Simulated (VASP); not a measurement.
# Sc3Al (P4mm) in VASP: further runs, part 2 of 2

VASP 6.6.1. Earlier steps stand in the parts before.

## 3. Single point, PBEsol (atom 4 (Al) moved +0.400 Å along Cartesian [0 0 1])

File INCAR:

```
PREC = Accurate
ENCUT = 520
EDIFF = 1E-6
ISMEAR = 0
SIGMA = 0.15
LREAL = False
LASPH = True
NELM = 80
ALGO = Fast
ISIF = 2
LWAVE = False
LCHARG = False
GGA = PS
NBANDS = 26
```

File KPOINTS:

```
regular mesh
0
Gamma
  12 12 12
```

File POSCAR:

```
Sc3Al
1.0
    4.3747949981      0.0000000000      0.0000000000
    0.0000000000      4.3747949981      0.0000000000
    0.0000000000      0.0000000000      4.3747949981
Sc Al
3 1
Direct
    0.5000000000      0.0000000000      0.5000000000
    0.0000000000      0.5000000000      0.5000000000
    0.5000000000      0.5000000000      0.0000000000
    0.0000000000      0.0000000000      0.0914328558
```

Potentials or basis: VASP PAW PBE potentials, release 64 (Sc_sv, Al).

The run is started by

```bash
$ cat potpaw_PBE.64/Sc_sv/POTCAR potpaw_PBE.64/Al/POTCAR > POTCAR
$ mpirun -np 1 vasp_std > vasp.out
```

Run time: 9.3 min. Hardware: 1 thread of Intel Xeon Platinum 8259CL at 2.50GHz (Skylake/Cascade Lake), shared host; peak memory 0.47 GiB.

Results (log left out):

| Item | Value |
| --- | --- |
| Free energy | -24.5994 eV |
| Pressure | 2.1 GPa |
| Largest force | 1.911 eV/Å |
| Band gap on the k mesh | zero (bands 18 and 19 overlap by 1.02 eV) |

Forces in eV/Å, atoms in the order of the input:
```
Sc   0.000  0.000  0.640
Sc   0.000  0.000  0.640
Sc   0.000  0.000  0.631
Al   0.000  0.000 -1.911
```

Stress tensor (GPa, compression positive):
```
2.04 0.00 0.00
0.00 2.04 0.00
0.00 0.00 2.19
```

Levels at points of the mesh, in eV from the Fermi level:
```
           k point  band 16  band 17  band 18  band 19  band 20  band 21
(0.00, 0.00, 0.00)    -1.01    -0.56    -0.56    -0.44     0.84     0.84
(0.50, 0.00, 0.00)    -0.82    -0.75     0.08     0.16     0.90     0.93
(0.00, 0.00, 0.50)    -0.83    -0.83     0.08     0.23     0.93     0.93
(0.50, 0.50, 0.00)    -1.46    -0.79     0.24     0.51     0.51     1.14
(0.00, 0.50, 0.50)    -1.44    -0.95     0.21     0.41     0.52     1.15
(0.50, 0.50, 0.50)    -1.48    -1.09    -0.79    -0.79     0.54     1.45
```

Caveat: the cell differs from its parent crystal (atom 4 (Al) moved +0.400 Å along Cartesian [0 0 1]); the PAW data sets were made with another functional, which shifts forces and pressure a little.

## 4. Single point, PBEsol (atom 4 (Al) moved -0.200 Å along Cartesian [0 0 1])

File INCAR:

```
SYSTEM = Sc3Al
ALGO     = Fast           ! electronic algorithm
EDIFF    = 1E-7           ! SCF threshold, eV
ENCUT    = 520            ! plane-wave cutoff, eV
GGA      = PS             ! functional
ISIF     = 2              ! what is computed and relaxed
ISMEAR   = 0              ! smearing method
LASPH    = .True.         ! aspherical terms in the spheres
LCHARG   = .False.        ! write CHGCAR
LREAL    = .False.        ! projectors in reciprocal space
LWAVE    = .False.        ! write WAVECAR
NBANDS   = 26             ! bands
NELM     = 100            ! most SCF steps
PREC     = Accurate       ! precision mode
SIGMA    = 0.15           ! smearing width, eV
```

File KPOINTS:

```
k-points
0
Gamma
  12 12 12
  0 0 0
```

POSCAR, as its differences from that of step 3:

```diff
@@ -11,2 +11,2 @@
     0.5000000000      0.5000000000      0.0000000000
-    0.0000000000      0.0000000000      0.0914328558
+    0.0000000000      0.0000000000     -0.0457164279
```

Potentials or basis: VASP PAW PBE potentials, release 64 (Sc_sv, Al).

The run is started by

```bash
$ cat potpaw_PBE.64/Sc_sv/POTCAR potpaw_PBE.64/Al/POTCAR > POTCAR
$ mpirun -np 1 vasp_std > vasp.out
```

OUTCAR:

```text
SYSTEM = Sc3Al
   EDIFF = 1E-7
   ENCUT = 520
   GGA = PS
   ISIF = 2
   ISMEAR = 0
   LASPH = .True.
   LREAL = .False.
   NELM = 100
   PREC = Accurate

 ion  position               nearest neighbor table
   1  0.500  0.000  0.500-   4 2.96   4 2.96   2 3.09   3 3.09   2 3.09   3 3.09   3 3.09   2 3.09
                             3 3.09   2 3.09   4 3.24   4 3.24
   2  0.000  0.500  0.500-   4 2.96   4 2.96   1 3.09   3 3.09   1 3.09   3 3.09   1 3.09   3 3.09
                             3 3.09   1 3.09   4 3.24   4 3.24
[... 903 lines left out ...]
  --------------------------------------------------------------------------------------
  -------------------------------------------------------------------------------------
  Total        0.3051613      0.3051613      0.3494496      0.0000000     -0.0000000      0.0000000
  in kB        5.8393829      5.8393829      6.6868569      0.0000000     -0.0000000      0.0000000
  external PRESSURE =       6.1218742 kB  Pullay stress =       0.0000000 kB

 VOLUME and BASIS-vectors are now :
 -----------------------------------------------------------------------------
  energy-cutoff  :      520.00
  volume of cell :       83.73
      direct lattice vectors                 reciprocal lattice vectors
     4.374794998  0.000000000  0.000000000     0.228582139  0.000000000  0.000000000
     0.000000000  4.374794998  0.000000000     0.000000000  0.228582139  0.000000000
     0.000000000  0.000000000  4.374794998     0.000000000  0.000000000  0.228582139

 POSITION                                       TOTAL-FORCE (eV/Angst)
 -----------------------------------------------------------------------------------
      2.18740      0.00000      2.18740        -0.000000     -0.000000     -0.301833
      0.00000      2.18740      2.18740        -0.000000     -0.000000     -0.301833
      2.18740      2.18740      0.00000         0.000000      0.000000     -0.312213
      0.00000      0.00000      4.17479        -0.000000     -0.000000      0.915878
 -----------------------------------------------------------------------------------
    total drift:                                0.000000      0.000000     -0.000513

  FREE ENERGIE OF THE ION-ELECTRON SYSTEM (eV)
  ---------------------------------------------------
  free  energy   TOTEN  =       -24.8802779064 eV

  energy  without entropy=      -24.8179191147  energy(sigma->0) =      -24.84909851
```

Run time: 11 min. Hardware: 1 thread of Intel Xeon Platinum 8259CL at 2.50GHz (Skylake/Cascade Lake), shared host; peak memory 0.47 GiB.

Results:

```
Free energy            : -24.8803 eV
Pressure               : 0.6 GPa
Largest force          : 0.916 eV/Å
Band gap on the k mesh : zero (bands 18 and 19 overlap by 1.23 eV)
```

Forces on the atoms (eV/Å):
```
Sc   0.000  0.000 -0.302
Sc   0.000  0.000 -0.302
Sc   0.000  0.000 -0.312
Al   0.000  0.000  0.916
```

Stress tensor (GPa, compression positive):
```
0.58 0.00 0.00
0.00 0.58 0.00
0.00 0.00 0.67
```

Caveat: the cell differs from its parent crystal (atom 4 (Al) moved -0.200 Å along Cartesian [0 0 1]); the PAW data sets were made with another functional, which shifts forces and pressure a little.

## 5. Single point, PBEsol (atom 4 (Al) moved +0.500 Å along Cartesian [0 0 1])

File INCAR:

```
PREC = Accurate ; ENCUT = 520
EDIFF = 1E-7 ; ISMEAR = 0
SIGMA = 0.15 ; LREAL = False
LASPH = True ; NELM = 80
ALGO = Fast ; ISIF = 2
LWAVE = False ; LCHARG = False
GGA = PS ; NBANDS = 26
```

File KPOINTS:

```
Automatic mesh
0
Gamma
  12 12 12
```

POSCAR, as its differences from that of step 4:

```diff
@@ -11,2 +11,2 @@
     0.5000000000      0.5000000000      0.0000000000
-    0.0000000000      0.0000000000     -0.0457164279
+    0.0000000000      0.0000000000      0.1142910697
```

The run is started by

```bash
$ cat potpaw_PBE.64/Sc_sv/POTCAR potpaw_PBE.64/Al/POTCAR > POTCAR
$ mpirun -np 1 vasp_std > vasp.out
```

Wall time 11 min (1 thread of Intel Xeon Platinum 8259CL at 2.50GHz (Skylake/Cascade Lake), shared host); peak memory 0.47 GiB.

It converged, with:

```yaml
Free_energy: -24.3813 eV
Pressure: 3.2 GPa
Largest_force: 2.455 eV/Å
Band_gap_on_the_k_mesh: zero (bands 18 and 19 overlap by 0.91 eV)
```

Forces on the atoms (eV/Å):
```
Sc   0.000  0.000  0.833
Sc   0.000  0.000  0.833
Sc   0.000  0.000  0.789
Al   0.000  0.000 -2.455
```

Levels at points of the mesh, in eV from the Fermi level:
```tsv
k point	band 16	band 17	band 18	band 19	band 20	band 21
(0.00, 0.00, 0.00)	-0.98	-0.61	-0.61	-0.44	0.89	0.89
(0.50, 0.00, 0.00)	-0.82	-0.72	0.08	0.14	0.89	0.94
(0.00, 0.00, 0.50)	-0.84	-0.84	0.07	0.26	0.94	0.94
(0.50, 0.50, 0.00)	-1.45	-0.70	0.24	0.52	0.52	1.14
(0.00, 0.50, 0.50)	-1.43	-0.95	0.20	0.38	0.53	1.16
(0.50, 0.50, 0.50)	-1.47	-1.08	-0.67	-0.67	0.54	1.44
```

Caveat: the cell differs from its parent crystal (atom 4 (Al) moved +0.500 Å along Cartesian [0 0 1]); the cell stands under pressure; the PAW data sets were made with another functional, which shifts forces and pressure a little.

## 6. The runs side by side

```tsv
cell	further INCAR settings	gap on the mesh (eV)	pressure (GPa)	largest force (eV/Å)
as given, atomic positions A	ALGO = Fast; EDIFF = 1e-06; NBANDS = 26	none	4.5	3.03
as given, atomic positions B	ALGO = Fast; EDIFF = 1e-06; NBANDS = 26	none	2.1	1.91
as given, atomic positions C	ALGO = Fast; EDIFF = 1e-07; NBANDS = 26	none	0.6	0.92
as given, atomic positions D	ALGO = Fast; EDIFF = 1e-07; NBANDS = 26	none	3.2	2.46
```

Alike in all rows: task single point; level PBEsol; potentials or basis VASP PAW PBE potentials, release 64 (Sc_sv, Al); no spin polarisation; k mesh 12 × 12 × 12; cutoff (eV) 520; smearing gaussian 0.15 eV.

Caveats: the PAW data sets were made with another functional, which shifts forces and pressure a little; the cell stands under pressure (at least some runs).

Absolute energies hang on the potentials; compare differences alone.
